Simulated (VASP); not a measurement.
# InAs (F-43m) in VASP: single point with HSE06

Aim: the single point of InAs with HSE06.

Everything below comes from runs of VASP 6.6.1. Logs are shortened: lines on timing, memory, paths and dates and some standing lists are left out, and cuts for length are marked.

### 1 The cell of the first run

Symmetry: F-43m, No. 216, cubic system. The conventional cell has a = 6.087 Å, b = 6.087 Å, c = 6.087 Å, α = 90.00°, β = 90.00°, γ = 90.00°. In (site symmetry -43m) has 4 As at 2.64 Å within 3.5 Å. As (site symmetry -43m) has 4 In at 2.64 Å within 3.5 Å.

### 2 Single point, HSE06

Input file POSCAR:

```
InAs
1.0
   12.1746750000      0.0000000000      0.0000000000
    0.0000000000     12.1746750000      0.0000000000
    0.0000000000      0.0000000000     12.1746750000
In As
32 32
Direct
    0.0000000000      0.0000000000      0.0000000000
    0.0000000000      0.0000000000      0.5000000000
    0.0000000000      0.5000000000      0.0000000000
    0.0000000000      0.5000000000      0.5000000000
    0.5000000000      0.0000000000      0.0000000000
    0.5000000000      0.0000000000      0.5000000000
    0.5000000000      0.5000000000      0.0000000000
    0.5000000000      0.5000000000      0.5000000000
    0.2500000000      0.2500000000      0.0000000000
    0.2500000000      0.2500000000      0.5000000000
    0.2500000000      0.7500000000      0.0000000000
    0.2500000000      0.7500000000      0.5000000000
    0.7500000000      0.2500000000      0.0000000000
    0.7500000000      0.2500000000      0.5000000000
    0.7500000000      0.7500000000      0.0000000000
    0.7500000000      0.7500000000      0.5000000000
    0.2500000000      0.0000000000      0.2500000000
    0.2500000000      0.0000000000      0.7500000000
    0.2500000000      0.5000000000      0.2500000000
    0.2500000000      0.5000000000      0.7500000000
    0.7500000000      0.0000000000      0.2500000000
    0.7500000000      0.0000000000      0.7500000000
    0.7500000000      0.5000000000      0.2500000000
    0.7500000000      0.5000000000      0.7500000000
    0.0000000000      0.2500000000      0.2500000000
    0.0000000000      0.2500000000      0.7500000000
    0.0000000000      0.7500000000      0.2500000000
    0.0000000000      0.7500000000      0.7500000000
    0.5000000000      0.2500000000      0.2500000000
    0.5000000000      0.2500000000      0.7500000000
    0.5000000000      0.7500000000      0.2500000000
    0.5000000000      0.7500000000      0.7500000000
    0.1250000000      0.1250000000      0.1250000000
    0.1250000000      0.1250000000      0.6250000000
    0.1250000000      0.6250000000      0.1250000000
    0.1250000000      0.6250000000      0.6250000000
    0.6250000000      0.1250000000      0.1250000000
    0.6250000000      0.1250000000      0.6250000000
    0.6250000000      0.6250000000      0.1250000000
    0.6250000000      0.6250000000      0.6250000000
    0.3750000000      0.3750000000      0.1250000000
    0.3750000000      0.3750000000      0.6250000000
    0.3750000000      0.8750000000      0.1250000000
    0.3750000000      0.8750000000      0.6250000000
    0.8750000000      0.3750000000      0.1250000000
    0.8750000000      0.3750000000      0.6250000000
    0.8750000000      0.8750000000      0.1250000000
    0.8750000000      0.8750000000      0.6250000000
    0.3750000000      0.1250000000      0.3750000000
    0.3750000000      0.1250000000      0.8750000000
    0.3750000000      0.6250000000      0.3750000000
    0.3750000000      0.6250000000      0.8750000000
    0.8750000000      0.1250000000      0.3750000000
    0.8750000000      0.1250000000      0.8750000000
    0.8750000000      0.6250000000      0.3750000000
    0.8750000000      0.6250000000      0.8750000000
    0.1250000000      0.3750000000      0.3750000000
    0.1250000000      0.3750000000      0.8750000000
    0.1250000000      0.8750000000      0.3750000000
    0.1250000000      0.8750000000      0.8750000000
    0.6250000000      0.3750000000      0.3750000000
    0.6250000000      0.3750000000      0.8750000000
    0.6250000000      0.8750000000      0.3750000000
    0.6250000000      0.8750000000      0.8750000000
```

Input file INCAR.step1:

```
SYSTEM = InAs
ALGO     = Normal         ! electronic algorithm
EDIFF    = 1E-5           ! SCF threshold, eV
ENCUT    = 400            ! plane-wave cutoff, eV
GGA      = PE             ! functional
GGA_COMPAT= .FALSE.      
ISIF     = 2              ! what is computed and relaxed
ISMEAR   = -1             ! smearing method
LASPH    = .TRUE.         ! aspherical terms in the spheres
LREAL    = Auto         
LWAVE    = .TRUE.         ! write WAVECAR
NBANDS   = 326            ! bands
NCORE    = 2            
NELM     = 120            ! most SCF steps
PREC     = Accurate       ! precision mode
SIGMA    = 0.05           ! smearing width, eV
```

Input file INCAR.step2:

```
SYSTEM = InAs
ALGO     = Normal         ! electronic algorithm
EDIFF    = 1E-6           ! SCF threshold, eV
ENCUT    = 400            ! plane-wave cutoff, eV
GGA      = PE             ! functional
GGA_COMPAT= .FALSE.      
HFSCREEN = 0.2079         ! screening, 1/A
ISIF     = 2              ! what is computed and relaxed
ISMEAR   = -1             ! smearing method
ISTART   = 1            
LASPH    = .TRUE.         ! aspherical terms in the spheres
LCHARG   = .TRUE.         ! write CHGCAR
LELF     = .TRUE.         ! ELF
LHFCALC  = .TRUE.         ! exact exchange
LREAL    = Auto         
LVHAR    = .TRUE.       
LWAVE    = .FALSE.        ! write WAVECAR
NBANDS   = 326            ! bands
NELM     = 120            ! most SCF steps
PREC     = Accurate       ! precision mode
PRECFOCK = Fast         
SIGMA    = 0.05           ! smearing width, eV
```

Input file KPOINTS:

```
k-points
0
G
  1 1 1
  0 0 0
```

Potentials or basis: VASP PAW PBE potentials, release 64 (In_d, As).

Launch:

```console
$ cat potpaw_PBE.64/In_d/POTCAR potpaw_PBE.64/As/POTCAR > POTCAR
$ cp INCAR.step1 INCAR
$ mpirun -np 4 vasp_gam > vasp.out
$ cp INCAR.step2 INCAR
$ mpirun -np 4 vasp_gam > vasp.out
```

OUTCAR:

```text
SYSTEM = InAs
   EDIFF = 1E-6
   ENCUT = 400
   GGA = PE
   HFSCREEN = 0.2079
   ISIF = 2
   ISMEAR = -1
   ISTART = 1
   LASPH = .TRUE.
   LHFCALC = .TRUE.
   LREAL = Auto
   NELM = 120
   PREC = Accurate
   PRECFOCK = Fast

 ion  position               nearest neighbor table
   1  0.000  0.000  0.000-  33 2.64  47 2.64  54 2.64  60 2.64
   2  0.000  0.000  0.500-  34 2.64  48 2.64  53 2.64  59 2.64
   3  0.000  0.500  0.000-  35 2.64  45 2.64  56 2.64  58 2.64
   4  0.000  0.500  0.500-  36 2.64  46 2.64  55 2.64  57 2.64
   5  0.500  0.000  0.000-  37 2.64  43 2.64  50 2.64  64 2.64
   6  0.500  0.000  0.500-  38 2.64  44 2.64  49 2.64  63 2.64
[... 56 lines left out ...]
  63  0.625  0.875  0.375-   6 2.64  16 2.64  21 2.64  31 2.64
  64  0.625  0.875  0.875-   5 2.64  15 2.64  22 2.64  32 2.64

  LATTYP: Found a simple cubic cell.
 ALAT       =    12.1746750000

  Lattice vectors:

 A1 = (  12.1746750000,   0.0000000000,   0.0000000000)
 A2 = (   0.0000000000,  12.1746750000,   0.0000000000)
 A3 = (   0.0000000000,   0.0000000000,  12.1746750000)

Analysis of symmetry for initial positions (statically):
=====================================================================
 Subroutine PRICEL returns following result:

  LATTYP: Found a face centered cubic cell.
 ALAT       =     6.0873375000

  Lattice vectors:

 A1 = (   3.0436687500,  -3.0436687500,   0.0000000000)
 A2 = (   3.0436687500,   0.0000000000,   3.0436687500)
 A3 = (   0.0000000000,  -3.0436687500,   3.0436687500)

  32 primitive cells build up your supercell.

 Routine SETGRP: Setting up the symmetry group for a
 simple cubic supercell.

 Subroutine GETGRP returns: Found 24 space group operations
 (whereof 24 operations were pure point group operations)
 out of a pool of 48 trial point group operations.

The static configuration has the point symmetry T_d .

Analysis of symmetry for dynamics (positions and initial velocities):
=====================================================================
 Subroutine PRICEL returns following result:

  LATTYP: Found a face centered cubic cell.
 ALAT       =     6.0873375000

  Lattice vectors:

 A1 = (   3.0436687500,  -3.0436687500,   0.0000000000)
 A2 = (   3.0436687500,   0.0000000000,   3.0436687500)
 A3 = (   0.0000000000,  -3.0436687500,   3.0436687500)

  32 primitive cells build up your supercell.

 Routine SETGRP: Setting up the symmetry group for a
 simple cubic supercell.

 Subroutine GETGRP returns: Found 24 space group operations
 (whereof 24 operations were pure point group operations)
 out of a pool of 48 trial point group operations.

The dynamic configuration has the point symmetry T_d .

 Subroutine INISYM returns: Found 24 space group operations
 (whereof 24 operations are pure point group operations),
 and found    32 'primitive' translations

----------------------------------------------------------------------------------------

                                     Primitive cell

  volume of cell :      56.3926

  direct lattice vectors                    reciprocal lattice vectors
     3.043668750 -3.043668750  0.000000000     0.164275432 -0.164275432 -0.164275432
     3.043668750  0.000000000  3.043668750     0.164275432  0.164275432  0.164275432
     0.000000000 -3.043668750  3.043668750    -0.164275432 -0.164275432  0.164275432

  length of vectors
     4.304397626  4.304397626  4.304397626     0.284533395  0.284533395  0.284533395

  position of ions in fractional coordinates (direct lattice)
     0.000000000  0.000000000  0.000000000
     0.750000000  0.750000000  0.750000000

  ion indices of the primitive-cell ions
   primitive index   ion index
                 1           1
                 2          33

----------------------------------------------------------------------------------------

 KPOINTS: k-points

Automatic generation of k-mesh.
 Grid dimensions read from file:
 generate k-points for:    1    1    1

 Generating k-lattice:

  Cartesian coordinates                     Fractional coordinates (reciprocal lattice)
     0.082137716  0.000000000  0.000000000     1.000000000  0.000000000  0.000000000
     0.000000000  0.082137716  0.000000000     0.000000000  1.000000000  0.000000000
     0.000000000  0.000000000  0.082137716     0.000000000  0.000000000  1.000000000

  Length of vectors
     0.082137716  0.082137716  0.082137716

  Shift w.r.t. Gamma in fractional coordinates (k-lattice)
     0.000000000  0.000000000  0.000000000

 Subroutine IBZKPT returns following result:
 ===========================================

 Found      1 irreducible k-points:

 Following reciprocal coordinates:
            Coordinates               Weight
  0.000000  0.000000  0.000000      1.000000
   k-points           NKPTS =      1   k-points in BZ     NKDIM =      1   number of bands    NBANDS=    328
   number of dos      NEDOS =    301   number of ions     NIONS =     64
   total plane-waves  NPLWV = 512000
   dimension x,y,z NGX =    80 NGY =   80 NGZ =   80
   dimension x,y,z NGXF=   160 NGYF=  160 NGZF=  160
   ions per type =              32  32
   NGX,Y,Z   is equivalent  to a cutoff of  10.92, 10.92, 10.92 a.u.
   NGXF,Y,Z  is equivalent  to a cutoff of  21.85, 21.85, 21.85 a.u.
 SYSTEM =  InAs
   PREC   = accura    normal or accurate (medium, high low for compatibility)
   ISTART =      1    job   : 0-new  1-cont  2-samecut
   ICHARG =      0    charge: 1-file 2-atom 10-const
   ISPIN  =      1    spin polarized calculation?
   LNONCOLLINEAR =      F non collinear calculations
   LSORBIT =      F    spin-orbit coupling
   LASPH  =      T    aspherical Exc in radial PAW
   ENCUT  =  400.0 eV  29.40 Ry    5.42 a.u.  19.85 19.85 19.85*2*pi/ulx,y,z
   NELM   =    120;   NELMIN=  2; NELMDL=  0     # of ELM steps
   EDIFF  = 0.1E-05   stopping-criterion for ELM
   LREAL  =      T    real-space projection
   EDIFFG = 0.1E-04   stopping-criterion for IOM
   NSW    =      0    number of steps for IOM
   IBRION =     -1    ionic relax: 0-MD 1-quasi-New 2-CG
   NFREE  =      0    steps in history (QN), initial steepest desc. (CG)
   ISIF   =      2    stress and relaxation
   ISYM   =      3    0-nonsym 1-usesym 2-fastsym
   POTIM  = 0.5000    time-step for ionic-motion
   TEBEG  =    0.0;   TEEND  =   0.0 temperature during run
   PSTRESS=    0.0 pullay stress
   NELECT =     576.0000    total number of electrons
   NUPDOWN=      -1.0000    fix difference up-down
   EMIN   =  10.00;   EMAX   =-10.00  energy-range for DOS
   EFERMI =   0.00;   METHOD = LEGACY
   ISMEAR =    -1;   SIGMA  =   0.05  broadening in eV -4-tet -1-fermi 0-gaus
   EFERMI_NEDOS =   21; number of points for ismear=-14 and -15
   IALGO  =     38    algorithm
   IMIX   =      1    mixing-type and parameters
     AMIX     =   0.40;   BMIX     =  1.00
     AMIX_MAG =   1.60;   BMIX_MAG =  1.00
  volume/ion in A,a.u.               =      28.20       190.28
  Fermi-wavevector in a.u.,A,eV,Ry     =   1.118815  2.114254 17.031052  1.251747
  Thomas-Fermi vector in A             =   2.255449
   LORBIT       =      0    0 simple, 1 ext, 2 COOP (PROOUT), +10 PAW based schemes
   GGA     = PE    functional components
   LHFCALC =     T    Hartree Fock is set to
   PRECFOCK=fast      Normal, Fast or Accurate (Low or Medium for compatibility)
   ENCUT4O =  -1.0   cutoff for four orbital integrals eV
   NKREDX  =     1    reduce k-point grid by
   NKREDY  =     1    reduce k-point grid by
   NKREDZ  =     1    reduce k-point grid by
   AEXX    =    0.2500 exact exchange contribution
   HFSCREEN=    0.2079 screening length (either q_TF or 0.3 A-1)
   HFSCREENC=   0.2079 screening length for correlation (either q_TF or 0.3 A-1)
   ENCUTFOCK=  -1.0 apply spherical cutoff to Coloumb kernel
   IVDW    =     0    specifies the selected vdW correction
   LEPSILON=     F    determine dielectric tensor
   LRPA    =     F    only Hartree local field effects (RPA)
 non-spin polarized calculation
  energy-cutoff  :      400.00
  volume of cell :     1804.56
 maximum number of plane-waves:     16398
 NGX is ok and might be reduce to    80

 number of electron     576.0000834 magnetization

 Free energy of the ion-electron system (eV)
  ---------------------------------------------------
  ext. energy  EPLUGINS =         0.00000000
  ---------------------------------------------------
  free energy    TOTEN  =      -291.27484872 eV

  energy without entropy =     -291.25723896  energy(sigma->0) =     -291.26604384

 E-fermi :   4.1809     XC(G=0):  -7.4951

 val. band max:        3.9176062151   @ k =   0.0000   0.0000   0.0000
 cond. band min:       4.3888439062   @ k =   0.0000   0.0000   0.0000
 fundamental gap:      0.4712376912
 Fermi energy:         4.1809496002

 k-point     1 :       0.0000    0.0000    0.0000
  band No.  band energies     occupation
      1     -12.3627      2.00000
      2     -12.3627      2.00000
      3     -12.3627      2.00000
      4     -12.3404      2.00000
      5     -12.3403      2.00000
      6     -12.3403      2.00000
[... 292 lines left out ...]
    299       6.6554      0.00000
    300       6.8625      0.00000
 [bands above 300 left out]

------------------------ aborting loop because EDIFF is reached ----------------------------------------

  FORCE on cell =-STRESS in cart. coord.  units (eV):
  Direction    XX          YY          ZZ          XY          YZ          ZX
  --------------------------------------------------------------------------------------
  -------------------------------------------------------------------------------------
  Total        6.1977893      6.1977893      6.1977893     -0.0000000      0.0000000     -0.0000000
  in kB        5.5026927      5.5026927      5.5026927     -0.0000000      0.0000000     -0.0000000
  external PRESSURE =       5.5026927 kB  Pullay stress =       0.0000000 kB

 VOLUME and BASIS-vectors are now :
 -----------------------------------------------------------------------------
  energy-cutoff  :      400.00
  volume of cell :     1804.56
      direct lattice vectors                 reciprocal lattice vectors
    12.174675000  0.000000000  0.000000000     0.082137716  0.000000000  0.000000000
     0.000000000 12.174675000  0.000000000     0.000000000  0.082137716  0.000000000
     0.000000000  0.000000000 12.174675000     0.000000000  0.000000000  0.082137716

 POSITION                                       TOTAL-FORCE (eV/Angst)
 -----------------------------------------------------------------------------------
      0.00000      0.00000      0.00000         0.000000      0.000000      0.000000
      0.00000      0.00000      6.08734        -0.000000     -0.000000      0.000000
      0.00000      6.08734      0.00000        -0.000000      0.000000     -0.000000
      0.00000      6.08734      6.08734         0.000000     -0.000000      0.000000
      6.08734      0.00000      0.00000        -0.000000      0.000000      0.000000
      6.08734      0.00000      6.08734         0.000000      0.000000      0.000000
[... 56 lines left out ...]
      7.60917     10.65284      4.56550         0.000000     -0.000000     -0.000000
      7.60917     10.65284     10.65284        -0.000000      0.000000     -0.000000
 -----------------------------------------------------------------------------------
    total drift:                               -0.000025      0.000003      0.000029

  FREE ENERGIE OF THE ION-ELECTRON SYSTEM (eV)
  ---------------------------------------------------
  free  energy   TOTEN  =      -291.2748487160 eV

  energy  without entropy=     -291.2572389570  energy(sigma->0) =     -291.26604384
```

Run time: 44 min. Hardware: 4 MPI ranks of Intel Xeon Platinum 8259CL at 2.50GHz (Skylake/Cascade Lake), shared host; peak memory 0.8 GiB.

Results:

```yaml
Free_energy: -291.2748 eV
Pressure: 0.6 GPa
```

Caveat: the k points lie up to 0.52 Å⁻¹ apart; the PAW data sets were made with another functional, which shifts forces and pressure a little; spin-orbit coupling is left out, which moves the levels of the heavy elements.
